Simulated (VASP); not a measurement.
# CoRu5 (P-6m2) in VASP: notebook

The runs below take CoRu5 through single point, with PBE.

All numbers are computed with VASP 6.6.1; they aren't measurements. Logs are shortened: lines on timing, memory, paths and dates and some standing lists are left out, and cuts for length are marked.

## (1) The cell of the first run

Symmetry: P-6m2, No. 187, hexagonal system. Conventional cell: a = 2.659 Å, b = 2.659 Å, c = 12.623 Å, α = 90.00°, β = 90.00°, γ = 120.00°. Co (site symmetry -6m2) has 6 Ru at 2.60 Å and 6 Co at 2.66 Å within 3.4 Å. Within 3.4 Å of Ru (site symmetry -6m2) lie 12 Ru at 2.60 to 2.66 Å. Within 3.4 Å of Ru (site symmetry 3m) lie 9 Ru at 2.60 to 2.66 Å and 3 Co at 2.60 Å. Within 3.4 Å of Ru (site symmetry 3m) lie 12 Ru at 2.60 to 2.66 Å.

## (2) Single point, PBE, collinear spin, ferromagnetic start

Input file INCAR:

```
SYSTEM = CoRu5
PREC     = Accurate       ! precision mode
ENCUT    = 520            ! plane-wave cutoff, eV
EDIFF    = 1E-6           ! SCF threshold, eV
ISMEAR   = 0              ! smearing method
SIGMA    = 0.1            ! smearing width, eV
LREAL    = .False.        ! projectors in reciprocal space
LASPH    = .True.         ! aspherical terms in the spheres
NELM     = 150            ! most SCF steps
ALGO     = Normal         ! electronic algorithm
ISIF     = 2              ! what is computed and relaxed
LWAVE    = .False.        ! write WAVECAR
LCHARG   = .True.         ! write CHGCAR
ISPIN    = 2              ! spin polarisation
MAGMOM   = 3 0 0 0 0 0    ! initial moments
LORBIT   = 11             ! projections on sites
LMAXMIX  = 4              ! l up to which the mixer works
GGA      = PE             ! functional
LELF     = .True.         ! ELF
LVHAR    = .True.       
NBANDS   = 52             ! bands
```

Input file KPOINTS:

```
regular mesh
0
Gamma
  6 6 2
  0 0 0
```

Input file POSCAR:

```
CoRu5
1.0
    2.6594077000      0.0000000000      0.0000000000
   -1.3297038500      2.3031146200      0.0000000000
    0.0000000000      0.0000000000     12.6231034200
Co Ru
1 5
Direct
    0.6666666700      0.3333333300      0.5000000000
    0.3333333300      0.6666666700      0.0000000000
    0.3333333300      0.6666666700      0.3333333300
    0.3333333300      0.6666666700      0.6666666700
    0.6666666700      0.3333333300      0.1666666700
    0.6666666700      0.3333333300      0.8333333300
```

Potentials or basis: VASP PAW PBE potentials, release 64 (Co, Ru_pv).

Command:

```console
cat potpaw_PBE.64/Co/POTCAR potpaw_PBE.64/Ru_pv/POTCAR > POTCAR
mpirun -np 1 vasp_std > vasp.out
```

OUTCAR:

```text
SYSTEM = CoRu5
   PREC = Accurate
   ENCUT = 520
   EDIFF = 1E-6
   ISMEAR = 0
   LREAL = .False.
   LASPH = .True.
   NELM = 150
   ISIF = 2
   ISPIN = 2
   LORBIT = 11
   GGA = PE

 ion  position               nearest neighbor table
   1  0.667  0.333  0.500-   3 2.60   4 2.60   3 2.60   4 2.60   3 2.60   4 2.60
   2  0.333  0.667  0.000-   5 2.60   6 2.60   5 2.60   6 2.60   5 2.60   6 2.60
   3  0.333  0.667  0.333-   5 2.60   5 2.60   5 2.60   1 2.60   1 2.60   1 2.60
   4  0.333  0.667  0.667-   6 2.60   6 2.60   6 2.60   1 2.60   1 2.60   1 2.60
   5  0.667  0.333  0.167-   3 2.60   3 2.60   3 2.60   2 2.60   2 2.60   2 2.60
   6  0.667  0.333  0.833-   4 2.60   4 2.60   4 2.60   2 2.60   2 2.60   2 2.60

  LATTYP: Found a hexagonal cell.
 ALAT       =     2.6594077000
 C/A-ratio  =     4.7465845196

  Lattice vectors:

 A1 = (   2.6594077000,   0.0000000000,   0.0000000000)
 A2 = (  -1.3297038500,   2.3031146200,   0.0000000000)
 A3 = (   0.0000000000,   0.0000000000,  12.6231034200)

Analysis of symmetry for initial positions (statically):
=====================================================================
 Subroutine PRICEL returns:
 Original cell was already a primitive cell.

 Routine SETGRP: Setting up the symmetry group for a
 hexagonal supercell.

 Subroutine GETGRP returns: Found 12 space group operations
 (whereof 12 operations were pure point group operations)
 out of a pool of 24 trial point group operations.

The static configuration has the point symmetry D_3h.

Analysis of symmetry for dynamics (positions and initial velocities):
=====================================================================
 Subroutine PRICEL returns:
 Original cell was already a primitive cell.

 Routine SETGRP: Setting up the symmetry group for a
 hexagonal supercell.

 Subroutine GETGRP returns: Found 12 space group operations
 (whereof 12 operations were pure point group operations)
 out of a pool of 24 trial point group operations.

The dynamic configuration has the point symmetry D_3h.

Analysis of structural, dynamic, and magnetic symmetry:
=====================================================================
 Subroutine PRICEL returns:
 Original cell was already a primitive cell.

 Routine SETGRP: Setting up the symmetry group for a
 hexagonal supercell.

 Subroutine GETGRP returns: Found 12 space group operations
 (whereof 12 operations were pure point group operations)
 out of a pool of 24 trial point group operations.

The overall configuration has the point symmetry D_3h.

 Subroutine INISYM returns: Found 12 space group operations
 (whereof 12 operations are pure point group operations),
 and found     1 'primitive' translations

----------------------------------------------------------------------------------------

                                     Primitive cell

  volume of cell :      77.3155

  direct lattice vectors                    reciprocal lattice vectors
     2.659407700  0.000000000  0.000000000     0.376023578  0.217097315  0.000000000
    -1.329703850  2.303114620  0.000000000     0.000000000  0.434194630  0.000000000
     0.000000000  0.000000000 12.623103420     0.000000000  0.000000000  0.079219822

  length of vectors
     2.659407700  2.659407694 12.623103420     0.434194629  0.434194630  0.079219822

  position of ions in fractional coordinates (direct lattice)
     0.666666670  0.333333330  0.500000000
     0.333333330  0.666666670  0.000000000
     0.333333330  0.666666670  0.333333330
     0.333333330  0.666666670  0.666666670
     0.666666670  0.333333330  0.166666670
     0.666666670  0.333333330  0.833333330

  ion indices of the primitive-cell ions
   primitive index   ion index
                 1           1
                 2           2
                 3           3
                 4           4
                 5           5
                 6           6

----------------------------------------------------------------------------------------

[... 34 lines left out ...]
  0.166667 -0.000000  0.500000      6.000000
  0.333333  0.000000  0.500000      6.000000
  0.500000  0.000000  0.500000      3.000000
  0.166667  0.166667  0.500000      6.000000
  0.333333  0.166667  0.500000     12.000000
  0.333333  0.333333  0.500000      2.000000
   k-points           NKPTS =     14   k-points in BZ     NKDIM =     14   number of bands    NBANDS=     52
   number of dos      NEDOS =    301   number of ions     NIONS =      6
   total plane-waves  NPLWV =  38400
   dimension x,y,z NGX =    20 NGY =   20 NGZ =   96
   dimension x,y,z NGXF=    40 NGYF=   40 NGZF=  192
   ions per type =               1   5
   NGX,Y,Z   is equivalent  to a cutoff of  12.50, 12.50, 12.64 a.u.
   NGXF,Y,Z  is equivalent  to a cutoff of  25.00, 25.00, 25.29 a.u.
 SYSTEM =  CoRu5
   PREC   = accura    normal or accurate (medium, high low for compatibility)
   ISTART =      0    job   : 0-new  1-cont  2-samecut
   ICHARG =      2    charge: 1-file 2-atom 10-const
   ISPIN  =      2    spin polarized calculation?
   LNONCOLLINEAR =      F non collinear calculations
   LSORBIT =      F    spin-orbit coupling
   LASPH  =      T    aspherical Exc in radial PAW
   ENCUT  =  520.0 eV  38.22 Ry    6.18 a.u.   4.94  4.94 23.47*2*pi/ulx,y,z
   NELM   =    150;   NELMIN=  2; NELMDL= -5     # of ELM steps
   EDIFF  = 0.1E-05   stopping-criterion for ELM
   LREAL  =      F    real-space projection
   EDIFFG = 0.1E-04   stopping-criterion for IOM
   NSW    =      0    number of steps for IOM
   IBRION =     -1    ionic relax: 0-MD 1-quasi-New 2-CG
   NFREE  =      0    steps in history (QN), initial steepest desc. (CG)
   ISIF   =      2    stress and relaxation
   ISYM   =      2    0-nonsym 1-usesym 2-fastsym
   POTIM  = 0.5000    time-step for ionic-motion
   TEBEG  =    0.0;   TEEND  =   0.0 temperature during run
   PSTRESS=    0.0 pullay stress
   NELECT =      79.0000    total number of electrons
   NUPDOWN=      -1.0000    fix difference up-down
   EMIN   =  10.00;   EMAX   =-10.00  energy-range for DOS
   EFERMI =   0.00;   METHOD = LEGACY
   ISMEAR =     0;   SIGMA  =   0.10  broadening in eV -4-tet -1-fermi 0-gaus
   EFERMI_NEDOS =   21; number of points for ismear=-14 and -15
   IALGO  =     38    algorithm
   IMIX   =      4    mixing-type and parameters
     AMIX     =   0.40;   BMIX     =  1.00
     AMIX_MAG =   1.60;   BMIX_MAG =  1.00
  volume/ion in A,a.u.               =      12.89        86.96
  Fermi-wavevector in a.u.,A,eV,Ry     =   1.648903  3.115974 36.992603  2.718880
  Thomas-Fermi vector in A             =   2.738113
   LORBIT       =     11    0 simple, 1 ext, 2 COOP (PROOUT), +10 PAW based schemes
   GGA     = PE    functional components
   LHFCALC =     F    Hartree Fock is set to
   AEXX    =    0.0000 exact exchange contribution
   IVDW    =     0    specifies the selected vdW correction
   LEPSILON=     F    determine dielectric tensor
   LRPA    =     F    only Hartree local field effects (RPA)
 spin polarized calculation
 Gauss-broadening in eV      SIGMA  =   0.10
  energy-cutoff  :      520.00
  volume of cell :       77.32
 maximum number of plane-waves:      2118
 NGX is ok and might be reduce to    20

 number of electron      78.9999974 magnetization       1.4174694

 Free energy of the ion-electron system (eV)
  ---------------------------------------------------
  ext. energy  EPLUGINS =         0.00000000
  ---------------------------------------------------
  free energy    TOTEN  =       -52.60828726 eV

  energy without entropy =      -52.58021607  energy(sigma->0) =      -52.59425167

 E-fermi :  12.9468     XC(G=0): -14.1232

 val. band max:       12.9393818550   @ k =   0.3333   0.0000   0.5000
 cond. band min:      12.9496171503   @ k =   0.3333   0.0000   0.0000
 fundamental gap:      0.0102352952
 Fermi energy:        12.9468443286

 spin component 1

 k-point     1 :       0.0000    0.0000    0.0000
  band No.  band energies     occupation
      1     -30.9613      1.00000
      2     -30.6635      1.00000
      3     -30.2985      1.00000
      4     -29.9730      1.00000
      5     -29.9730      1.00000
      6     -29.9650      1.00000
[... 745 lines left out ...]
     50      20.6468      0.00000
     51      20.7432      0.00000
 Fermi energy:        12.9468443286

 spin component 2

 k-point     1 :       0.0000    0.0000    0.0000
  band No.  band energies     occupation
      1     -30.9737      1.00000
      2     -30.6499      1.00000
      3     -30.2933      1.00000
      4     -29.9992      1.00000
      5     -29.9992      1.00000
      6     -29.9438      1.00000
[... 745 lines left out ...]
     50      20.6517      0.00000
     51      20.7727      0.00000
 [bands above 51 left out]

------------------------ aborting loop because EDIFF is reached ----------------------------------------

  FORCE on cell =-STRESS in cart. coord.  units (eV):
  Direction    XX          YY          ZZ          XY          YZ          ZX
  --------------------------------------------------------------------------------------
  -------------------------------------------------------------------------------------
  Total        7.4598965      7.4598964      4.6632232      0.0000000     -0.0000000      0.0000000
  in kB      154.5883529    154.5883519     96.6340474      0.0000000     -0.0000000      0.0000000
  external PRESSURE =     135.2702507 kB  Pullay stress =       0.0000000 kB

 VOLUME and BASIS-vectors are now :
 -----------------------------------------------------------------------------
  energy-cutoff  :      520.00
  volume of cell :       77.32
      direct lattice vectors                 reciprocal lattice vectors
     2.659407700  0.000000000  0.000000000     0.376023578  0.217097315  0.000000000
    -1.329703850  2.303114620  0.000000000     0.000000000  0.434194630  0.000000000
     0.000000000  0.000000000 12.623103420     0.000000000  0.000000000  0.079219822

 POSITION                                       TOTAL-FORCE (eV/Angst)
 -----------------------------------------------------------------------------------
      1.32970      0.76770      6.31155        -0.000000      0.000000      0.000000
     -0.00000      1.53541      0.00000         0.000000      0.000000      0.000000
     -0.00000      1.53541      4.20770         0.000000      0.000000      0.716306
     -0.00000      1.53541      8.41540         0.000000      0.000000     -0.716306
      1.32970      0.76770      2.10385        -0.000000     -0.000000      0.403129
      1.32970      0.76770     10.51925        -0.000000     -0.000000     -0.403129
 -----------------------------------------------------------------------------------
    total drift:                                0.000011     -0.000007      0.000000

  FREE ENERGIE OF THE ION-ELECTRON SYSTEM (eV)
  ---------------------------------------------------
  free  energy   TOTEN  =       -52.6082872616 eV

  energy  without entropy=      -52.5802160700  energy(sigma->0) =      -52.59425167

 total charge

# of ion       s       p       d       tot
------------------------------------------
    1        0.452   0.470   7.224   8.146
    2        0.431   6.350   6.007  12.787
    3        0.418   6.322   5.964  12.704
    4        0.418   6.322   5.964  12.704
    5        0.429   6.349   6.006  12.784
    6        0.429   6.349   6.006  12.784
--------------------------------------------------
tot          2.576  32.162  37.172  71.910

 magnetization (x)

# of ion       s       p       d       tot
------------------------------------------
    1        0.001  -0.012   1.428   1.417
    2       -0.000  -0.000  -0.055  -0.056
    3       -0.002  -0.006   0.046   0.038
    4       -0.002  -0.006   0.046   0.038
    5       -0.001   0.001   0.005   0.005
    6       -0.001   0.001   0.005   0.005
--------------------------------------------------
tot         -0.005  -0.024   1.476   1.447
```

It took 4.2 min on 1 thread of Intel Xeon Platinum 8375C at 2.90GHz (Ice Lake), shared host; peak memory 0.26 GiB.

What came out:

```yaml
Free_energy: -52.6083 eV
Pressure: 13.5 GPa
Largest_force: 0.716 eV/Å
Net_moment: 1.42 μB per cell
Site_moments: Co +1.42; Ru -0.06, +0.04, +0.01 (each value once) μB
Valence_electrons_inside_the_program's_atomic_spheres: Co 8.15; Ru 12.79, 12.70, 12.78 (each value once)
```

Forces on the atoms (eV/Å):
```
Co   0.000  0.000  0.000
Ru   0.000  0.000  0.000
Ru   0.000  0.000  0.716
Ru   0.000  0.000 -0.716
Ru   0.000  0.000  0.403
Ru   0.000  0.000 -0.403
```

Levels at points of the mesh, in eV from the Fermi level:
Spin up:
```
           k point  band 35  band 36  band 37  band 38  band 39  band 40  band 41  band 42  band 43  band 44
(0.00, 0.00, 0.00)    -2.17    -2.17    -1.75    -1.74    -1.72    -1.72    -0.92    -0.92    -0.37    -0.37
(0.50, 0.00, 0.00)    -0.93    -0.52     0.23     0.70     1.30     1.45     1.52     1.55     1.68     1.72
(0.00, 0.00, 0.50)    -2.39    -2.26    -2.26    -1.52    -1.52    -1.21    -1.21    -0.18    -0.18    -0.01
(0.50, 0.00, 0.50)    -0.69    -0.52    -0.17     0.34     0.66     1.36     1.47     1.65     1.72     1.85
```
Spin down:
| k point | band 34 | band 35 | band 36 | band 37 | band 38 | band 39 | band 40 | band 41 | band 42 | band 43 |
| --- | --- | --- | --- | --- | --- | --- | --- | --- | --- | --- |
| (0.00, 0.00, 0.00) | -1.93 | -1.77 | -1.39 | -1.39 | -1.14 | -1.09 | -1.09 | -0.27 | -0.27 | -0.23 |
| (0.50, 0.00, 0.00) | -0.82 | 0.00 | 0.20 | 0.74 | 1.28 | 1.44 | 1.48 | 1.60 | 1.69 | 1.71 |
| (0.00, 0.00, 0.50) | -2.34 | -1.40 | -1.33 | -1.33 | -0.91 | -0.91 | -0.83 | -0.83 | -0.04 | 0.21 |
| (0.50, 0.00, 0.50) | -0.38 | -0.25 | 0.24 | 0.40 | 0.71 | 0.95 | 1.37 | 1.48 | 1.66 | 1.71 |

Caveat: the k points lie up to 0.45 Å⁻¹ apart.

## (3) Single point, PBE, collinear spin, ferromagnetic start

This run uses another cell than the first one, of 13.38 Å³/atom.

Input file INCAR:

```
SYSTEM = CoRu5
PREC = Accurate
ENCUT = 520
EDIFF = 1E-6
ISMEAR = 0
SIGMA = 0.1
LREAL = .FALSE.
LASPH = .TRUE.
NELM = 150
ALGO = Normal
ISIF = 2
LWAVE = .FALSE.
LCHARG = .FALSE.
ISPIN = 2
MAGMOM = 3 0 0 0 0 0
LORBIT = 11
LMAXMIX = 4
GGA = PE
NBANDS = 52
```

Input file KPOINTS:

```
Automatic mesh
0
G
  6 6 2
  0 0 0
```

Input file POSCAR:

```
CoRu5
1.0
    2.7107848595      0.0000000000      0.0000000000
   -1.3553924297      2.3476085525      0.0000000000
    0.0000000000      0.0000000000     12.6162977458
Co Ru
1 5
Direct
    0.6666666667      0.3333333333      0.5000000000
    0.3333333333      0.6666666667      0.0000000000
    0.3333333333      0.6666666667      0.3384002342
    0.3333333333      0.6666666667      0.6615997658
    0.6666666667      0.3333333333      0.1705638546
    0.6666666667      0.3333333333      0.8294361454
```

Potentials or basis: VASP PAW PBE potentials, release 64 (Co, Ru_pv).

Command:

```console
cat potpaw_PBE.64/Co/POTCAR potpaw_PBE.64/Ru_pv/POTCAR > POTCAR
mpirun -np 1 vasp_std > vasp.out
```

Wall time 4.5 min (1 thread of Intel Xeon Platinum 8375C at 2.90GHz (Ice Lake), shared host); peak memory 0.27 GiB.

It converged, with:

* Free energy: -52.8144 eV
* Pressure: -0.2 GPa
* Largest force: 0.014 eV/Å
* Net moment: 1.33 μB per cell
* Site moments: Co +1.35; Ru -0.07, +0.04, -0.00 (each value once) μB
* Valence electrons inside the program's atomic spheres: Co 8.16; Ru 12.65, 12.64, 12.67 (each value once)

Forces on the atoms (eV/Å):
```
Co   0.000  0.000  0.000
Ru   0.000  0.000  0.000
Ru   0.000  0.000  0.014
Ru   0.000  0.000 -0.014
Ru   0.000  0.000  0.006
Ru   0.000  0.000 -0.006
```

Stress tensor (GPa, compression positive):
```
-0.12  0.00  0.00
 0.00 -0.12  0.00
 0.00  0.00 -0.24
```

Levels at points of the mesh, in eV from the Fermi level:
Spin up:
```csv
k point,band 36,band 37,band 38,band 39,band 40,band 41,band 42,band 43
"(0.00, 0.00, 0.00)",-2.05,-1.76,-1.76,-1.62,-1.53,-0.82,-0.82,-0.40
"(0.50, 0.00, 0.00)",-0.47,0.18,0.60,1.21,1.30,1.37,1.49,1.52
"(0.00, 0.00, 0.50)",-2.19,-2.19,-1.56,-1.56,-1.14,-1.14,-0.15,-0.15
"(0.50, 0.00, 0.50)",-0.46,-0.23,0.29,0.68,1.19,1.33,1.47,1.53
```
Spin down:
```csv
k point,band 36,band 37,band 38,band 39,band 40,band 41
"(0.00, 0.00, 0.00)",-1.42,-1.42,-1.20,-1.20,-1.02,-0.34
"(0.50, 0.00, 0.00)",0.11,0.61,1.20,1.29,1.38,1.44
"(0.00, 0.00, 0.50)",-1.36,-1.21,-0.99,-0.99,-0.92,-0.92
"(0.50, 0.00, 0.50)",0.21,0.35,0.55,0.94,1.21,1.36
```

Caveat: the k points lie up to 0.45 Å⁻¹ apart.
